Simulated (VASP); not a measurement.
# HfH2 in VASP: single point with LDA

Aim: the single point of HfH2 with LDA.

Everything below comes from runs of VASP 6.6.1. Logs are shortened: lines on timing, memory, paths and dates and some standing lists are left out, and cuts for length are marked.

**1. The cell of the first run**

The typed cell holds 3 atoms: a = 3.154 Å, b = 3.154 Å, c = 3.407 Å, α = 90.00°, β = 90.00°, γ = 120.00°.

**2. Single point, LDA**

POSCAR reads:

```
HfH2
1.0
    3.1541790000      0.0000000000      0.0000000000
   -1.5770890000      2.7316030000      0.0000000000
    0.0000000000      0.0000000000      3.4071880000
H Hf
2 1
Direct
    0.3333000000      0.6667000000      0.5000000000
    0.6666000000      0.3333000000      0.5000000000
    0.0000000000      0.0000000000      0.0000000000
```

INCAR.step1 reads:

```
SYSTEM = HfH2
  ALGO = Normal
  EDIFF = 1E-6
  ENCUT = 400
  GGA_COMPAT = .False.
  ISIF = 2
  ISMEAR = -1
  LASPH = .True.
  LCHARG = .True.
  LMAXMIX = 4
  LORBIT = 11
  LREAL = .False.
  LWAVE = .False.
  NBANDS = 13
  NEDOS = 2001
  NELM = 120
  PREC = Accurate
  SIGMA = 0.058
```

KPOINTS.step1 reads:

```
k-points
0
Gamma
  12 12 10
  0 0 0
```

INCAR.step2 reads:

```
SYSTEM = HfH2
  ALGO = Normal
  EDIFF = 1E-6
  ENCUT = 400
  GGA_COMPAT = .False.
  ICHARG = 11
  ISIF = 2
  ISMEAR = -5
  LASPH = .True.
  LCHARG = .False.
  LMAXMIX = 4
  LORBIT = 10
  LREAL = .False.
  LWAVE = .False.
  NEDOS = 1001
  NELM = 120
  PREC = Accurate
  SIGMA = 0.058
```

KPOINTS.step2 reads:

```
k-points
0
Gamma
  18 18 15
  0 0 0
```

Potentials or basis: VASP PAW LDA potentials, release 64 (H, Hf_pv).

The run is started by

```
$ cat potpaw_LDA.64/H/POTCAR potpaw_LDA.64/Hf_pv/POTCAR > POTCAR
$ cp INCAR.step1 INCAR
$ cp KPOINTS.step1 KPOINTS
$ mpirun -np 1 vasp_std > vasp.out
$ cp INCAR.step2 INCAR
$ cp KPOINTS.step2 KPOINTS
$ mpirun -np 1 vasp_std > vasp.out
```

OUTCAR:

```text
SYSTEM = HfH2
   EDIFF = 1E-6
   ENCUT = 400
   ICHARG = 11
   ISIF = 2
   ISMEAR = -5
   LASPH = .True.
   LORBIT = 10
   LREAL = .False.
   NELM = 120
   PREC = Accurate

 ion  position               nearest neighbor table
   1  0.333  0.667  0.500-
   2  0.667  0.333  0.500-
   3  0.000  0.000  0.000-

  LATTYP: Found a hexagonal cell.
 ALAT       =     3.1541790000
 C/A-ratio  =     1.0802139004

  Lattice vectors:

 A1 = (   3.1541790000,   0.0000000000,   0.0000000000)
 A2 = (  -1.5770890000,   2.7316030000,   0.0000000000)
 A3 = (   0.0000000000,   0.0000000000,   3.4071880000)

Analysis of symmetry for initial positions (statically):
=====================================================================
 Subroutine PRICEL returns:
 Original cell was already a primitive cell.

 Routine SETGRP: Setting up the symmetry group for a
 hexagonal supercell.

 Subroutine GETGRP returns: Found  4 space group operations
 (whereof  4 operations were pure point group operations)
 out of a pool of 24 trial point group operations.

The static configuration has the point symmetry C_2v.

Analysis of symmetry for dynamics (positions and initial velocities):
=====================================================================
 Subroutine PRICEL returns:
 Original cell was already a primitive cell.

 Routine SETGRP: Setting up the symmetry group for a
 hexagonal supercell.

 Subroutine GETGRP returns: Found  4 space group operations
 (whereof  4 operations were pure point group operations)
 out of a pool of 24 trial point group operations.

The dynamic configuration has the point symmetry C_2v.

 Subroutine INISYM returns: Found  4 space group operations
 (whereof  4 operations are pure point group operations),
 and found     1 'primitive' translations

----------------------------------------------------------------------------------------

                                     Primitive cell

  volume of cell :      29.3562

  direct lattice vectors                    reciprocal lattice vectors
     3.154179000  0.000000000  0.000000000     0.317039711  0.183042646  0.000000000
    -1.577089000  2.731603000  0.000000000     0.000000000  0.366085408  0.000000000
     0.000000000  0.000000000  3.407188000     0.000000000  0.000000000  0.293497160

  length of vectors
     3.154179000  3.154182091  3.407188000     0.366085767  0.366085408  0.293497160

  position of ions in fractional coordinates (direct lattice)
     0.333300000  0.666700000  0.500000000
     0.666600000  0.333300000  0.500000000
     0.000000000  0.000000000  0.000000000

  ion indices of the primitive-cell ions
   primitive index   ion index
                 1           1
                 2           2
                 3           3

----------------------------------------------------------------------------------------

 KPOINTS: k-points

Automatic generation of k-mesh.
 Grid dimensions read from file:
 generate k-points for:   18   18   15

 Generating k-lattice:

  Cartesian coordinates                     Fractional coordinates (reciprocal lattice)
     0.017613317  0.010169036  0.000000000     0.055555556  0.000000000  0.000000000
     0.000000000  0.020338078  0.000000000     0.000000000  0.055555556  0.000000000
     0.000000000  0.000000000  0.019566477     0.000000000  0.000000000  0.066666667

  Length of vectors
     0.020338098  0.020338078  0.019566477

  Shift w.r.t. Gamma in fractional coordinates (k-lattice)
     0.000000000  0.000000000  0.000000000

 TETIRR: Found  11961 inequivalent tetrahedra from    29160

 Subroutine IBZKPT returns following result:
 ===========================================

 Found    728 irreducible k-points:

 Following reciprocal coordinates:
            Coordinates               Weight
  0.000000  0.000000  0.000000      1.000000
  0.055556  0.000000  0.000000      4.000000
  0.000000  0.055556  0.000000      2.000000
  0.111111  0.000000  0.000000      4.000000
  0.000000  0.111111  0.000000      2.000000
  0.166667  0.000000  0.000000      4.000000
[... 16 lines left out ...]
 -0.055556  0.166667  0.000000      4.000000
 -0.166667  0.111111  0.000000      4.000000
 [... further k-points ...]
   k-points           NKPTS =    728   k-points in BZ     NKDIM =    728   number of bands    NBANDS=     10
   number of dos      NEDOS =   1001   number of ions     NIONS =      3
   total plane-waves  NPLWV =  13824
   dimension x,y,z NGX =    24 NGY =   24 NGZ =   24
   dimension x,y,z NGXF=    48 NGYF=   48 NGZF=   48
   ions per type =               2   1
   NGX,Y,Z   is equivalent  to a cutoff of  12.65, 12.65, 11.71 a.u.
   NGXF,Y,Z  is equivalent  to a cutoff of  25.30, 25.30, 23.42 a.u.
 SYSTEM =  HfH2
   PREC   = accura    normal or accurate (medium, high low for compatibility)
   ISTART =      0    job   : 0-new  1-cont  2-samecut
   ICHARG =     11    charge: 1-file 2-atom 10-const
   ISPIN  =      1    spin polarized calculation?
   LNONCOLLINEAR =      F non collinear calculations
   LSORBIT =      F    spin-orbit coupling
   LASPH  =      T    aspherical Exc in radial PAW
   ENCUT  =  400.0 eV  29.40 Ry    5.42 a.u.   5.14  5.14  5.56*2*pi/ulx,y,z
   NELM   =    120;   NELMIN=  2; NELMDL=  0     # of ELM steps
   EDIFF  = 0.1E-05   stopping-criterion for ELM
   LREAL  =      F    real-space projection
   EDIFFG = 0.1E-04   stopping-criterion for IOM
   NSW    =      0    number of steps for IOM
   IBRION =     -1    ionic relax: 0-MD 1-quasi-New 2-CG
   NFREE  =      0    steps in history (QN), initial steepest desc. (CG)
   ISIF   =      2    stress and relaxation
   ISYM   =      2    0-nonsym 1-usesym 2-fastsym
   POTIM  = 0.5000    time-step for ionic-motion
   TEBEG  =    0.0;   TEEND  =   0.0 temperature during run
   PSTRESS=    0.0 pullay stress
   NELECT =      12.0000    total number of electrons
   NUPDOWN=      -1.0000    fix difference up-down
   EMIN   =  10.00;   EMAX   =-10.00  energy-range for DOS
   EFERMI =   0.00;   METHOD = LEGACY
   ISMEAR =    -5;   SIGMA  =   0.06  broadening in eV -4-tet -1-fermi 0-gaus
   EFERMI_NEDOS =   21; number of points for ismear=-14 and -15
   IALGO  =     38    algorithm
   IMIX   =      4    mixing-type and parameters
     AMIX     =   0.40;   BMIX     =  1.00
     AMIX_MAG =   1.60;   BMIX_MAG =  1.00
  volume/ion in A,a.u.               =       9.79        66.04
  Fermi-wavevector in a.u.,A,eV,Ry     =   1.214978  2.295976 20.084548  1.476173
  Thomas-Fermi vector in A             =   2.350381
   LORBIT       =     10    0 simple, 1 ext, 2 COOP (PROOUT), +10 PAW based schemes
   GGA     = CA    functional components
   LHFCALC =     F    Hartree Fock is set to
   AEXX    =    0.0000 exact exchange contribution
   IVDW    =     0    specifies the selected vdW correction
   LEPSILON=     F    determine dielectric tensor
   LRPA    =     F    only Hartree local field effects (RPA)
 non-spin polarized calculation
 Fermi weights with tetrahedron method with Bloechl corrections
  energy-cutoff  :      400.00
  volume of cell :       29.36
 maximum number of plane-waves:       557
 NGX is ok and might be reduce to    24

 number of electron      12.0000001 magnetization

 Free energy of the ion-electron system (eV)
  ---------------------------------------------------
  ext. energy  EPLUGINS =         0.00000000
  ---------------------------------------------------
  free energy    TOTEN  =       -17.06716139 eV

  energy without entropy =      -17.06716139  energy(sigma->0) =      -17.06716139

 E-fermi :   4.5741     XC(G=0): -11.2564

 val. band max:        4.5664436089   @ k =   0.3333   0.3333   0.2667
 cond. band min:       4.5313070276   @ k =   0.2222   0.2222   0.2000
 fundamental gap:     -0.0351365813
 Fermi energy:         4.5741258143

 k-point     1 :       0.0000    0.0000    0.0000
  band No.  band energies     occupation
      1     -26.4911      2.00000
      2     -26.1882      2.00000
      3     -26.1882      2.00000
      4      -6.0320      2.00000
      5       2.2106      2.00000
      6       5.2564      0.00000
      7       5.2565      0.00000
      8       7.5760      0.00000
      9       8.8269      0.00000
     10       8.8269      0.00000

 k-point     2 :       0.0556    0.0000    0.0000
  band No.  band energies     occupation
      1     -26.4885      2.00000
      2     -26.2091      2.00000
      3     -26.1929      2.00000
      4      -5.9553      2.00000
      5       2.2869      2.00000
      6       4.9019      0.06903
      7       5.3449      0.00000
      8       7.8853      0.00000
      9       8.3929      0.00000
     10       8.7985      0.00000

 k-point     3 :       0.0000    0.0556    0.0000
  band No.  band energies     occupation
      1     -26.4885      2.00000
      2     -26.2091      2.00000
      3     -26.1929      2.00000
      4      -5.9553      2.00000
      5       2.2869      2.00000
      6       4.9019      0.07063
      7       5.3450      0.00000
      8       7.8853      0.00000
      9       8.3930      0.00000
     10       8.7985      0.00000
[... 248 lines left out ...]
 k-point    23 :      -0.0556    0.1667    0.0000
  band No.  band energies     occupation
      1     -26.4739      2.00000
      2     -26.3227      2.00000
      3     -26.2208      2.00000
      4      -5.5083      2.00000
      5       2.7033      2.00000
      6       3.6594      2.00000
      7       5.8655      0.00000
      8       7.1769      0.00000
      9       8.6236      0.00000
     10       8.7572      0.00000

 k-point    24 :      -0.1667    0.1111    0.0000
  band No.  band energies     occupation
      1     -26.4739      2.00000
      2     -26.3227      2.00000
      3     -26.2208      2.00000
      4      -5.5083      2.00000
      5       2.7033      2.00000
      6       3.6596      2.00000
      7       5.8655      0.00000
      8       7.1768      0.00000
      9       8.6237      0.00000
     10       8.7573      0.00000

 [... further k-points ...]
[... 5 lines left out ...]
  --------------------------------------------------------------------------------------
  -------------------------------------------------------------------------------------
  Total       -1.9901619     -2.0029448     -6.8584152     -0.0000004      0.0000000      0.0000000
  in kB     -108.6172941   -109.3149473   -374.3125111     -0.0000200      0.0000000      0.0000000
  external PRESSURE =    -197.4149175 kB  Pullay stress =       0.0000000 kB

 VOLUME and BASIS-vectors are now :
 -----------------------------------------------------------------------------
  energy-cutoff  :      400.00
  volume of cell :       29.36
      direct lattice vectors                 reciprocal lattice vectors
     3.154179000  0.000000000  0.000000000     0.317039711  0.183042646  0.000000000
    -1.577089000  2.731603000  0.000000000     0.000000000  0.366085408  0.000000000
     0.000000000  0.000000000  3.407188000     0.000000000  0.000000000  0.293497160

 POSITION                                       TOTAL-FORCE (eV/Angst)
 -----------------------------------------------------------------------------------
     -0.00016      1.82116      1.70359        -0.000134      0.000356      0.000000
      1.57693      0.91044      1.70359        -0.000134     -0.000356      0.000000
      0.00000      0.00000      0.00000         0.000268      0.000000      0.000000
 -----------------------------------------------------------------------------------
    total drift:                                0.000004     -0.000000     -0.000000

  FREE ENERGIE OF THE ION-ELECTRON SYSTEM (eV)
  ---------------------------------------------------
  free  energy   TOTEN  =       -17.0671613924 eV

  energy  without entropy=      -17.0671613924  energy(sigma->0) =      -17.06716139

 total charge

# of ion       s       p       d       tot
------------------------------------------
    1        0.435   0.014   0.000   0.449
    2        0.435   0.014   0.000   0.449
    3        0.332   6.287   1.590   8.209
--------------------------------------------------
tot          1.202   6.316   1.590   9.107
```

It took 2.2 min on 1 thread of Intel Xeon 8481C, shared host; peak memory 0.29 GiB.

Results:

* Valence electrons inside the program's atomic spheres: H 0.45; Hf 8.21

Caveat: spin-orbit coupling is left out, which moves the levels of the heavy elements.
